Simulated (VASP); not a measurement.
Set up this calculation in VASP 6.6.1, as the native input.

```yaml
Task: single point
Functional: PBEsol
Potentials_or_basis: VASP PAW PBE potentials, release 64 (Fe)
Cutoff: 520 eV
k_mesh: 17 × 17 × 9
Occupations: fermi-dirac, width 0.1 eV
Spin: no spin polarisation
Dipole_correction: no
Further_INCAR_settings: ALGO = Normal; EDIFF = 1e-07; NBANDS = 15
```

The structure of Fe lies in POSCAR:

```
Fe
1.0
    2.3971463558      0.0000000000      0.0000000000
   -1.1985731779      2.0759896407      0.0000000000
    0.0000000000      0.0000000000      3.7909023444
Fe
2
Direct
    0.3333333333      0.6666666667      0.2500000000
    0.6666666667      0.3333333333      0.7500000000
```

This cell differs from its parent crystal: volume scaled by 0.96.

The input as run:

INCAR

```
PREC = Accurate
ENCUT = 520
EDIFF = 1E-7
ISMEAR = -1
SIGMA = 0.1
LREAL = False
LASPH = True
NELM = 100
ALGO = Normal
ISIF = 2
LWAVE = False
LCHARG = False
GGA = PS
NBANDS = 15
```

KPOINTS

```
regular mesh
0
Gamma
  17 17 9
```

Potentials or basis: VASP PAW PBE potentials, release 64 (Fe).

Launch:

```console
$ cat potpaw_PBE.64/Fe/POTCAR > POTCAR
$ mpirun -np 1 vasp_std > vasp.out
```

Results of the run:

```
Pressure               : 13.9 GPa
Band gap on the k mesh : zero (band 8 reaches 8.66 eV, above the bottom of band 9 at 6.55 eV)
```

Caveat: the PAW data sets were made with another functional, which shifts forces and pressure a little; the run has no spin polarisation.

Wall time 94 s on 1 thread of AMD EPYC 7R13 (shared host), peak memory 0.13 GiB.
